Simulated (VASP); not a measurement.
# Ti3Ni (Pm-3m) in VASP: single point with r2SCAN

Aim: the single point of Ti3Ni with r2SCAN.

All numbers are computed with VASP 6.6.1; they aren't measurements. Logs are shortened: lines on timing, memory, paths and dates and some standing lists are left out, and cuts for length are marked.

### 1 The cell of the first run

It takes space group Pm-3m (No. 221, cubic). Conventional cell: a = 3.935 Å, b = 3.935 Å, c = 3.935 Å, α = 90.00°, β = 90.00°, γ = 90.00°. Within 3.7 Å of Ti (site symmetry 4/mmm) lie 8 Ti at 2.78 Å and 4 Ni at 2.78 Å. Ni (site symmetry m-3m) has 12 Ti at 2.78 Å within 3.7 Å.

### 2 Single point, r2SCAN, collinear spin, ferromagnetic start

POSCAR

```
Ti3Ni
1.0
    3.9351750000      0.0000000000      0.0000000000
    0.0000000000      3.9351750000      0.0000000000
    0.0000000000      0.0000000000      3.9351750000
Ti Ni
3 1
Direct
    0.0000000000      0.5000000000      0.5000000000
    0.5000000000      0.0000000000      0.5000000000
    0.5000000000      0.5000000000      0.0000000000
    0.0000000000      0.0000000000      0.0000000000
```

INCAR.step1

```
PREC = Accurate
ENCUT = 660
ISMEAR = -1
SIGMA = 0.05
LREAL = F
LASPH = T
NELM = 200
ISPIN = 2
MAGMOM = 0 0 0 1.5
LMAXMIX = 4
NBANDS = 35
GGA = PE
ALGO = Normal
EDIFF = 1E-5
LWAVE = T
LCHARG = F
GGA_COMPAT = F
```

INCAR.step2

```
PREC = Accurate
ENCUT = 660
EDIFF = 1E-6
ISMEAR = -1
SIGMA = 0.05
LREAL = F
LASPH = T
NELM = 200
ALGO = Normal
ISIF = 2
LWAVE = F
LCHARG = F
ISPIN = 2
MAGMOM = 0 0 0 1.5
LORBIT = 11
LMAXMIX = 4
METAGGA = R2SCAN
LMIXTAU = T
NBANDS = 35
ISTART = 1
GGA_COMPAT = F
```

KPOINTS

```
Automatic mesh
0
Gamma
  6 6 6
```

Potentials or basis: VASP PAW PBE potentials, release 64 (Ti_sv, Ni).

On the command line:

```
> cat potpaw_PBE.64/Ti_sv/POTCAR potpaw_PBE.64/Ni/POTCAR > POTCAR
> cp INCAR.step1 INCAR
> mpirun -np 1 vasp_std > vasp.out
> cp INCAR.step2 INCAR
> mpirun -np 1 vasp_std > vasp.out
```

OUTCAR:

```text
PREC = Accurate
   ENCUT = 660
   EDIFF = 1E-6
   ISMEAR = -1
   LREAL = F
   LASPH = T
   NELM = 200
   ISIF = 2
   ISPIN = 2
   LORBIT = 11
   METAGGA = R2SCAN
   ISTART = 1

 ion  position               nearest neighbor table
   1  0.000  0.500  0.500-   2 2.78   3 2.78   4 2.78   3 2.78   4 2.78   2 2.78   4 2.78   4 2.78
                             2 2.78   3 2.78   3 2.78   2 2.78
   2  0.500  0.000  0.500-   1 2.78   3 2.78   4 2.78   3 2.78   4 2.78   1 2.78   3 2.78   3 2.78
                             1 2.78   4 2.78   4 2.78   1 2.78
   3  0.500  0.500  0.000-   1 2.78   2 2.78   4 2.78   1 2.78   2 2.78   2 2.78   4 2.78   2 2.78
                             1 2.78   4 2.78   1 2.78   4 2.78
   4  0.000  0.000  0.000-   1 2.78   2 2.78   3 2.78   1 2.78   2 2.78   1 2.78   3 2.78   1 2.78
                             2 2.78   3 2.78   2 2.78   3 2.78

  LATTYP: Found a simple cubic cell.
 ALAT       =     3.9351750000

  Lattice vectors:

 A1 = (   3.9351750000,   0.0000000000,   0.0000000000)
 A2 = (   0.0000000000,   3.9351750000,   0.0000000000)
 A3 = (   0.0000000000,   0.0000000000,   3.9351750000)

Analysis of symmetry for initial positions (statically):
=====================================================================
 Subroutine PRICEL returns:
 Original cell was already a primitive cell.

 Routine SETGRP: Setting up the symmetry group for a
 simple cubic supercell.

 Subroutine GETGRP returns: Found 48 space group operations
 (whereof 48 operations were pure point group operations)
 out of a pool of 48 trial point group operations.

The static configuration has the point symmetry O_h .

Analysis of symmetry for dynamics (positions and initial velocities):
=====================================================================
 Subroutine PRICEL returns:
 Original cell was already a primitive cell.

 Routine SETGRP: Setting up the symmetry group for a
 simple cubic supercell.

 Subroutine GETGRP returns: Found 48 space group operations
 (whereof 48 operations were pure point group operations)
 out of a pool of 48 trial point group operations.

The dynamic configuration has the point symmetry O_h .

Analysis of structural, dynamic, and magnetic symmetry:
=====================================================================
 Subroutine PRICEL returns:
 Original cell was already a primitive cell.

 Routine SETGRP: Setting up the symmetry group for a
 simple cubic supercell.

 Subroutine GETGRP returns: Found 48 space group operations
 (whereof 48 operations were pure point group operations)
 out of a pool of 48 trial point group operations.

The overall configuration has the point symmetry O_h .

 Subroutine INISYM returns: Found 48 space group operations
 (whereof 48 operations are pure point group operations),
 and found     1 'primitive' translations

----------------------------------------------------------------------------------------

                                     Primitive cell

  volume of cell :      60.9386

  direct lattice vectors                    reciprocal lattice vectors
     3.935175000  0.000000000  0.000000000     0.254118305  0.000000000  0.000000000
     0.000000000  3.935175000  0.000000000     0.000000000  0.254118305  0.000000000
     0.000000000  0.000000000  3.935175000     0.000000000  0.000000000  0.254118305

  length of vectors
     3.935175000  3.935175000  3.935175000     0.254118305  0.254118305  0.254118305

  position of ions in fractional coordinates (direct lattice)
     0.000000000  0.500000000  0.500000000
     0.500000000  0.000000000  0.500000000
     0.500000000  0.500000000  0.000000000
     0.000000000  0.000000000  0.000000000

  ion indices of the primitive-cell ions
   primitive index   ion index
                 1           1
                 2           2
                 3           3
                 4           4

----------------------------------------------------------------------------------------

 KPOINTS: Automatic mesh

Automatic generation of k-mesh.
 Grid dimensions read from file:
 generate k-points for:    6    6    6

 Generating k-lattice:

  Cartesian coordinates                     Fractional coordinates (reciprocal lattice)
     0.042353051  0.000000000  0.000000000     0.166666667  0.000000000  0.000000000
     0.000000000  0.042353051  0.000000000     0.000000000  0.166666667  0.000000000
     0.000000000  0.000000000  0.042353051     0.000000000  0.000000000  0.166666667

  Length of vectors
     0.042353051  0.042353051  0.042353051

  Shift w.r.t. Gamma in fractional coordinates (k-lattice)
     0.000000000  0.000000000  0.000000000

 Subroutine IBZKPT returns following result:
 ===========================================

 Found     20 irreducible k-points:

 Following reciprocal coordinates:
            Coordinates               Weight
  0.000000  0.000000  0.000000      1.000000
  0.166667  0.000000  0.000000      6.000000
  0.333333  0.000000  0.000000      6.000000
  0.500000  0.000000  0.000000      3.000000
  0.166667  0.166667  0.000000     12.000000
  0.333333  0.166667  0.000000     24.000000
[... 12 lines left out ...]
  0.500000  0.500000  0.333333      6.000000
  0.500000  0.500000  0.500000      1.000000
   k-points           NKPTS =     20   k-points in BZ     NKDIM =     20   number of bands    NBANDS=     35
   number of dos      NEDOS =    301   number of ions     NIONS =      4
   total plane-waves  NPLWV =  46656
   dimension x,y,z NGX =    36 NGY =   36 NGZ =   36
   dimension x,y,z NGXF=    72 NGYF=   72 NGZF=   72
   ions per type =               3   1
   NGX,Y,Z   is equivalent  to a cutoff of  15.21, 15.21, 15.21 a.u.
   NGXF,Y,Z  is equivalent  to a cutoff of  30.42, 30.42, 30.42 a.u.
 SYSTEM =  unknown system
   PREC   = accura    normal or accurate (medium, high low for compatibility)
   ISTART =      1    job   : 0-new  1-cont  2-samecut
   ICHARG =      0    charge: 1-file 2-atom 10-const
   ISPIN  =      2    spin polarized calculation?
   LNONCOLLINEAR =      F non collinear calculations
   LSORBIT =      F    spin-orbit coupling
   LASPH  =      T    aspherical Exc in radial PAW
   ENCUT  =  660.0 eV  48.51 Ry    6.96 a.u.   8.24  8.24  8.24*2*pi/ulx,y,z
   NELM   =    200;   NELMIN=  2; NELMDL=  0     # of ELM steps
   EDIFF  = 0.1E-05   stopping-criterion for ELM
   LREAL  =      F    real-space projection
   EDIFFG = 0.1E-04   stopping-criterion for IOM
   NSW    =      0    number of steps for IOM
   IBRION =     -1    ionic relax: 0-MD 1-quasi-New 2-CG
   NFREE  =      0    steps in history (QN), initial steepest desc. (CG)
   ISIF   =      2    stress and relaxation
   ISYM   =      2    0-nonsym 1-usesym 2-fastsym
   POTIM  = 0.5000    time-step for ionic-motion
   TEBEG  =    0.0;   TEEND  =   0.0 temperature during run
   PSTRESS=    0.0 pullay stress
   NELECT =      46.0000    total number of electrons
   NUPDOWN=      -1.0000    fix difference up-down
   EMIN   =  10.00;   EMAX   =-10.00  energy-range for DOS
   EFERMI =   0.00;   METHOD = LEGACY
   ISMEAR =    -1;   SIGMA  =   0.05  broadening in eV -4-tet -1-fermi 0-gaus
   EFERMI_NEDOS =   21; number of points for ismear=-14 and -15
   IALGO  =     38    algorithm
   IMIX   =      4    mixing-type and parameters
     AMIX     =   0.40;   BMIX     =  1.00
     AMIX_MAG =   1.60;   BMIX_MAG =  1.00
  volume/ion in A,a.u.               =      15.23       102.81
  Fermi-wavevector in a.u.,A,eV,Ry     =   1.490608  2.816840 30.230943  2.221912
  Thomas-Fermi vector in A             =   2.603368
   LORBIT       =     11    0 simple, 1 ext, 2 COOP (PROOUT), +10 PAW based schemes
   METAGGA = R2SCAN    functional components
   LHFCALC =     F    Hartree Fock is set to
   AEXX    =    0.0000 exact exchange contribution
   IVDW    =     0    specifies the selected vdW correction
   LEPSILON=     F    determine dielectric tensor
   LRPA    =     F    only Hartree local field effects (RPA)
 spin polarized calculation
  energy-cutoff  :      660.00
  volume of cell :       60.94
 maximum number of plane-waves:      2364
 NGX is ok and might be reduce to    36

 number of electron      45.9999998 magnetization      -0.0003641

 Free energy of the ion-electron system (eV)
  ---------------------------------------------------
  ext. energy  EPLUGINS =         0.00000000
  ---------------------------------------------------
  free energy    TOTEN  =       -51.03710186 eV

  energy without entropy =      -50.98277941  energy(sigma->0) =      -51.00994063

 E-fermi :   8.7128     XC(G=0): -12.9459

 val. band max:        8.7121997585   @ k =   0.1667   0.1667   0.1667
 cond. band min:       8.7260352572   @ k =   0.5000   0.3333   0.1667
 fundamental gap:      0.0138354987
 Fermi energy:         8.7128430327

 spin component 1

 k-point     1 :       0.0000    0.0000    0.0000
  band No.  band energies     occupation
      1     -50.3251      1.00000
      2     -50.1154      1.00000
      3     -50.1154      1.00000
      4     -25.7811      1.00000
      5     -25.7811      1.00000
      6     -25.7811      1.00000
[... 27 lines left out ...]
     34      13.2209      0.00000
     35      13.2209      0.00000

 k-point     2 :       0.1667    0.0000    0.0000
  band No.  band energies     occupation
      1     -50.3127      1.00000
      2     -50.1278      1.00000
      3     -50.1153      1.00000
      4     -25.7552      1.00000
      5     -25.7552      1.00000
      6     -25.7424      1.00000
[... 27 lines left out ...]
     34      13.2217      0.00000
     35      13.9344      0.00000
[... 644 lines left out ...]
     34      12.6871      0.00000
     35      13.2239      0.00000

 k-point    20 :       0.5000    0.5000    0.5000
  band No.  band energies     occupation
      1     -50.1833      1.00000
      2     -50.1833      1.00000
      3     -50.1833      1.00000
      4     -26.0156      1.00000
      5     -25.7358      1.00000
      6     -25.7358      1.00000
[... 27 lines left out ...]
     34      12.9418      0.00000
     35      12.9418      0.00000
 Fermi energy:         8.7128430327

 spin component 2

 k-point     1 :       0.0000    0.0000    0.0000
  band No.  band energies     occupation
      1     -50.3252      1.00000
      2     -50.1155      1.00000
      3     -50.1155      1.00000
      4     -25.7812      1.00000
      5     -25.7812      1.00000
      6     -25.7812      1.00000
[... 27 lines left out ...]
     34      13.2208      0.00000
     35      13.2208      0.00000

 k-point     2 :       0.1667    0.0000    0.0000
  band No.  band energies     occupation
      1     -50.3128      1.00000
      2     -50.1279      1.00000
      3     -50.1153      1.00000
      4     -25.7553      1.00000
      5     -25.7553      1.00000
      6     -25.7425      1.00000
[... 27 lines left out ...]
     34      13.2216      0.00000
     35      13.9344      0.00000
[... 644 lines left out ...]
     34      12.6870      0.00000
     35      13.2238      0.00000

 k-point    20 :       0.5000    0.5000    0.5000
  band No.  band energies     occupation
      1     -50.1834      1.00000
      2     -50.1834      1.00000
      3     -50.1834      1.00000
      4     -26.0157      1.00000
      5     -25.7359      1.00000
      6     -25.7358      1.00000
[... 27 lines left out ...]
     34      12.9417      0.00000
     35      12.9417      0.00000

------------------------ aborting loop because EDIFF is reached ----------------------------------------

  FORCE on cell =-STRESS in cart. coord.  units (eV):
  Direction    XX          YY          ZZ          XY          YZ          ZX
  --------------------------------------------------------------------------------------
  -------------------------------------------------------------------------------------
  Total       -0.4168155     -0.4168155     -0.4168155      0.0000000     -0.0000000      0.0000000
  in kB      -10.9587826    -10.9587826    -10.9587826      0.0000000     -0.0000000      0.0000000
  external PRESSURE =     -10.9587826 kB  Pullay stress =       0.0000000 kB

 VOLUME and BASIS-vectors are now :
 -----------------------------------------------------------------------------
  energy-cutoff  :      660.00
  volume of cell :       60.94
      direct lattice vectors                 reciprocal lattice vectors
     3.935175000  0.000000000  0.000000000     0.254118305  0.000000000  0.000000000
     0.000000000  3.935175000  0.000000000     0.000000000  0.254118305  0.000000000
     0.000000000  0.000000000  3.935175000     0.000000000  0.000000000  0.254118305

 POSITION                                       TOTAL-FORCE (eV/Angst)
 -----------------------------------------------------------------------------------
      0.00000      1.96759      1.96759         0.000000      0.000000      0.000000
      1.96759      0.00000      1.96759         0.000000      0.000000      0.000000
      1.96759      1.96759      0.00000         0.000000      0.000000      0.000000
      0.00000      0.00000      0.00000         0.000000      0.000000      0.000000
 -----------------------------------------------------------------------------------
    total drift:                                0.000000      0.000000      0.000000

  FREE ENERGIE OF THE ION-ELECTRON SYSTEM (eV)
  ---------------------------------------------------
  free  energy   TOTEN  =       -51.0371018588 eV

  energy  without entropy=      -50.9827794102  energy(sigma->0) =      -51.00994063

 total charge

# of ion       s       p       d       tot
------------------------------------------
    1        2.247   6.140   1.885  10.272
    2        2.247   6.140   1.885  10.272
    3        2.247   6.140   1.885  10.272
    4        0.547   0.526   8.238   9.311
--------------------------------------------------
tot          7.288  18.946  13.894  40.128

 magnetization (x)

# of ion       s       p       d       tot
------------------------------------------
    1       -0.000  -0.000  -0.000  -0.000
    2       -0.000  -0.000  -0.000  -0.000
    3       -0.000  -0.000  -0.000  -0.000
    4        0.000  -0.000  -0.000  -0.000
--------------------------------------------------
tot         -0.000  -0.000  -0.000  -0.000
```

It took 13 min on 1 thread of Oxide Virtual Turin-like, shared host; peak memory 0.28 GiB.

What came out:

```yaml
Free_energy: -51.0371 eV
Pressure: -1.1 GPa
Band_gap_on_the_k_mesh: zero (filled and empty bands overlap)
Net_moment: 0.00 μB per cell
Valence_electrons_inside_the_program's_atomic_spheres: Ti 10.27; Ni 9.31
```

Caveat: the moments typed at the start vanished in this run; the PAW data sets were made with another functional, which shifts forces and pressure a little.
